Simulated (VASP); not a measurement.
Input of a VASP 6.6.1 run:

The input INCAR:

```
SYSTEM = SbWN
ALGO = Fast ; EDIFF = 1E-8
ENCUT = 520 ; GGA = PE
ISIF = 2 ; ISMEAR = -1
IVDW = 12 ; LASPH = .True.
LCHARG = .False. ; LEFG = .True.
LREAL = .False. ; LWAVE = .False.
NBANDS = 19 ; NELM = 100
PREC = Accurate ; SIGMA = 0.15
```

KPOINTS

```
k-points
0
Gamma
  15 15 15
  0 0 0
```

POSCAR

```
SbWN
1.0
    1.6953169651      0.9787917062      4.9797551593
   -1.6953169651      0.9787917062      4.9797551593
    0.0000000000     -1.9575834123      4.9797551593
Sb W N
1 1 1
Direct
    0.2309951099      0.2309951099      0.2309951099
    0.0432601017      0.0432601017      0.0432601017
    0.7257447884      0.7257447884      0.7257447884
```

Potentials or basis: VASP PAW PBE potentials, release 64 (Sb, W_sv, N).

Command:

```sh
$ cat potpaw_PBE.64/Sb/POTCAR potpaw_PBE.64/W_sv/POTCAR potpaw_PBE.64/N/POTCAR > POTCAR
$ mpirun -np 1 vasp_std > vasp.out
```

Q: Estimate the dispersion energy per atom.

A: -0.442 eV.

Q: What does it give for the largest force?

A: 0.032 eV/Å.

Q: Predict the band gap on the k mesh.

A: Zero (bands 12 and 13 overlap by 1.81 eV).

Electric field gradients, principal values (V/Å²):
```tsv
atom	least	middle	greatest (by size)
1 Sb	88.398	88.398	-176.795
2 W	-120.231	-120.231	240.463
3 N	-11.722	-11.722	23.444
```

Caveat: without QUAD_EFG the Cq values of the log hold for a quadrupole moment of 1 mb, not for the nuclei; spin-orbit coupling is left out, which moves the levels of the heavy elements.

Timing: the VASP run behind this (3 atoms in its input) took 10 min of wall time on one MPI rank of Intel Xeon Platinum 8488C (Sapphire Rapids). The host was shared with other jobs.
